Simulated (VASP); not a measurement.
Crystal: ZrO2.

```
CELL_PARAMETERS angstrom
5.28340 0.00000 0.00000
0.00000 5.07467 0.00000
0.00000 0.00000 5.10111
ATOMIC_POSITIONS crystal
Zr 0.03027 0.73354 0.74906
Zr 0.53027 0.26646 0.74906
Zr 0.96973 0.26646 0.24906
Zr 0.46973 0.73354 0.24906
O 0.22988 0.46330 0.50084
O 0.36503 0.93264 0.60611
O 0.86503 0.06736 0.60611
O 0.72988 0.53670 0.50084
O 0.13497 0.93264 0.10611
O 0.77012 0.53670 0.00084
O 0.63497 0.06736 0.10611
O 0.27012 0.46330 0.00084
```

Base run:

```yaml
Program: VASP 6.6.1
Functional: PBE
Potentials_or_basis: VASP PAW PBE potentials, release 64 (Zr_sv, O)
Cutoff: 520 eV
k_mesh: 4 × 4 × 4
Occupations: fermi-dirac, width 0.02 eV
Spin: no spin polarisation
```

Its results: band gap on the k mesh 3.88 eV, indirect (least direct gap 4.00 eV); pressure 3.9 GPa; largest force 0.042 eV/Å.

**Question.** The run is repeated on the same cell with these changes: functional from PBE to r2SCAN. What comes out?

**Answer.** Band gap on the k mesh 4.39 eV, indirect (least direct gap 4.51 eV); pressure 0.3 GPa; largest force 0.015 eV/Å.

r2SCAN gives the wider gap, since meta-GGAs in the generalised Kohn-Sham scheme recover part of the derivative discontinuity.

Caveats: the PAW data sets were made with another functional, which shifts forces and pressure a little (some runs).

A k mesh can miss the band edges.

Timing: of two timed runs behind this (inputs of 12 atoms), the shorter took 2.6 min of wall time and the longer 6.7 min, on one MPI rank of Intel Xeon 6975P-C (Granite Rapids). Launch command: `mpirun -np 1 vasp_std > vasp.out`. The hosts were shared with other jobs, which can slow a run.
